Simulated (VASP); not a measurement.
Here is a VASP 6.6.1 calculation.

Contents of INCAR:

```
SYSTEM = InSb
  PREC = Accurate
  ENCUT = 520
  EDIFF = 1E-7
  ISMEAR = 0
  SIGMA = 0.2
  LREAL = .FALSE.
  LASPH = .TRUE.
  NELM = 60
  ALGO = Normal
  ISIF = 2
  LWAVE = .FALSE.
  LCHARG = .FALSE.
  GGA = PE
  NBANDS = 46
```

Contents of KPOINTS:

```
regular mesh
0
G
  6 4 4
  0 0 0
```

File POSCAR:

```
InSb
1.0
   -3.3174071563      0.0000000000     -3.3174071563
   -3.3174071563     -6.6348143126      3.3174071563
   -3.3174071563      6.6348143126      3.3174071563
In Sb
4 4
Direct
    0.0000000000      0.0000000000      0.0000000000
    0.5000000000      0.5000000000      1.0000000000
    0.5000000000      1.0000000000      0.5000000000
    0.0000000000      0.5000000000      0.5000000000
    0.5000000000      0.8750000000      0.1250000000
    0.0000000000      0.3750000000      0.1250000000
    0.0000000000      0.8750000000      0.6250000000
    0.5000000000      0.3750000000      0.6250000000
```

Potentials or basis: VASP PAW PBE potentials, release 64 (In_d, Sb).

Launch:

```bash
$ cat potpaw_PBE.64/In_d/POTCAR potpaw_PBE.64/Sb/POTCAR > POTCAR
$ mpirun -np 1 vasp_std > vasp.out
```

Question: Predict the pressure.

Answer: 0.0 GPa.

Question: Estimate the band gap on the k mesh.

Answer: Zero (filled and empty bands touch).

Caveat: semilocal functionals underestimate gaps, so a narrow gap can read as zero; spin-orbit coupling is left out, which moves the levels of the heavy elements.

**The experiment to reproduce.**

From “Electronic Structure and Epitaxy of CdTe Shells on InSb Nanowires”, 2021, arxiv:2111.05126, for a bulk crystal of InSb: band gap 0.24 eV.

A measured gap of InSb is 0.24 eV (quoted in “Electronic Structure and Epitaxy of CdTe Shells on InSb Nanowires”, 2021, arxiv:2111.05126); the calculated 0.00 eV misses it by -0.24 eV. Spin-orbit coupling on In, Sb is left out. The value is that of PBE on a finite k mesh, which can miss the band edges, without temperature or zero-point motion. Semilocal functionals fall short of measured gaps as a rule.

Run time: the PBE single point behind this (8 atoms in its input) took 3 min of wall time on one MPI rank of Intel Xeon 6975P-C (Granite Rapids). The host was shared with other jobs.
